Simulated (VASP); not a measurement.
Write the native input for VASP 6.6.1 that does the following.

* Task: single point
* Functional: PBE
* Dispersion: D3(BJ)
* Potentials or basis: VASP PAW PBE potentials, release 64 (W_sv, S)
* Cutoff: 400 eV
* k mesh: 9 × 9 × 1
* Occupations: gaussian, width 0.05 eV
* Spin: no spin polarisation
* Dipole correction: yes
* Further INCAR settings: ALGO = Normal; EDIFF = 1e-06; NBANDS = 35; NELMDL = -8

The structure of WS2 lies in POSCAR:

```
WS2
1.0
    3.1595943651      0.0000000000      0.0000000000
   -1.5797971825      2.7362889858      0.0000000000
    0.0000000000      0.0000000000     23.8037626951
W S
2 4
Direct
    0.0000000000      0.0000000000      0.2552512706
    1.0000000000      2.0000000000      0.5426798354
    0.3333333333      0.6666666667      0.3214567985
    0.3333333333      0.6666666667      0.1890457428
    0.6666666667      1.3333333333      0.6088853632
    0.6666666667      1.3333333333      0.4764743076
```

The input as run:

INCAR

```
ALGO     = Normal         # electronic algorithm
DIPOL    = 0.5 0.5 0.399
EDIFF    = 1E-6           # SCF threshold, eV
ENCUT    = 400            # plane-wave cutoff, eV
GGA      = PE             # functional
GGA_COMPAT= False        
IDIPOL   = 3            
ISIF     = 2              # what is computed and relaxed
ISMEAR   = 0              # smearing method
IVDW     = 12             # dispersion correction
LASPH    = True           # aspherical terms in the spheres
LCHARG   = True           # write CHGCAR
LDIPOL   = True         
LELF     = True           # ELF
LREAL    = False          # projectors in reciprocal space
LVACPOTAV= True         
LVHAR    = True         
LWAVE    = False          # write WAVECAR
NBANDS   = 35             # bands
NELM     = 120            # most SCF steps
NELMDL   = -8           
PREC     = Accurate       # precision mode
SIGMA    = 0.05           # smearing width, eV
```

KPOINTS

```
k-points
0
Gamma
  9 9 1
```

Potentials or basis: VASP PAW PBE potentials, release 64 (W_sv, S).

Command:

```console
$ cat potpaw_PBE.64/W_sv/POTCAR potpaw_PBE.64/S/POTCAR > POTCAR
$ mpirun -np 1 vasp_std > vasp.out
```

It gave:

| Property | Result |
| --- | --- |
| Largest force | 0.070 eV/Å |
| Band gap on the k mesh | 1.83 eV (least direct gap 1.92 eV) |
| Dispersion energy per atom | -0.346 eV |

Caveat: spin-orbit coupling is left out, which moves the levels of the heavy elements.

It took 3.2 min on 1 thread of Intel Xeon 8259CL (shared host), peak memory 0.31 GiB.
